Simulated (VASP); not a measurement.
Here is a VASP 6.6.1 calculation.

INCAR

```
SYSTEM = TaAl2F
PREC = Accurate
ENCUT = 600
EDIFF = 1E-6
ISMEAR = 0
SIGMA = 0.1
LREAL = .False.
LASPH = .True.
NELM = 120
ALGO = Normal
ISIF = 2
LWAVE = .False.
LCHARG = .False.
GGA = PE
NBANDS = 34
GGA_COMPAT = .False.
```

KPOINTS

```
regular mesh
0
Gamma
  6 6 1
  0 0 0
```

The input POSCAR:

```
TaAl2F
1.0
    2.9351381117      0.0000000000      0.0000000000
   -1.4675690559      2.5419041684      0.0000000000
    0.0000000000      0.0000000000     16.7254808258
Ta Al F
2 4 2
Direct
    0.0000000000      0.0000000000      0.7074755817
    0.0000000000      0.0000000000      0.2925244183
    0.3333333333      0.6666666667      0.8395763742
    0.6666666667      0.3333333333      0.1604236258
    0.6666666667      0.3333333333      0.5685225846
    0.3333333333      0.6666666667      0.4314774154
    0.6666666667      0.3333333333      0.9132678158
    0.3333333333      0.6666666667      0.0867321842
```

Potentials or basis: VASP PAW PBE potentials, release 64 (Ta_pv, Al, F).

Run with:

```bash
$ cat potpaw_PBE.64/Ta_pv/POTCAR potpaw_PBE.64/Al/POTCAR potpaw_PBE.64/F/POTCAR > POTCAR
$ mpirun -np 1 vasp_std > vasp.out
```

Q: Estimate the pressure.

A: 0.4 GPa.

Q: What does it give for the band gap on the k mesh?

A: Zero (bands 24 and 25 overlap by 2.16 eV).

Q: Estimate the largest force.

A: 0.022 eV/Å.

Forces in eV/Å, atoms in the order of the input:
```
Ta   0.000  0.000  0.003
Ta   0.000  0.000 -0.003
Al   0.000  0.000 -0.019
Al   0.000  0.000  0.019
Al   0.000  0.000 -0.007
Al   0.000  0.000  0.007
F    0.000  0.000  0.022
F    0.000  0.000 -0.022
```

Caveat: the k points lie up to 0.41 Å⁻¹ apart, too coarse for converged energies and pressures of a metal; spin-orbit coupling is left out, which moves the levels of the heavy elements.

Timing: the PBE single point behind this (8 atoms in its input) took 65 s of wall time on one MPI rank of Intel Xeon (Emerald Rapids). The host was shared, so the time is rough.
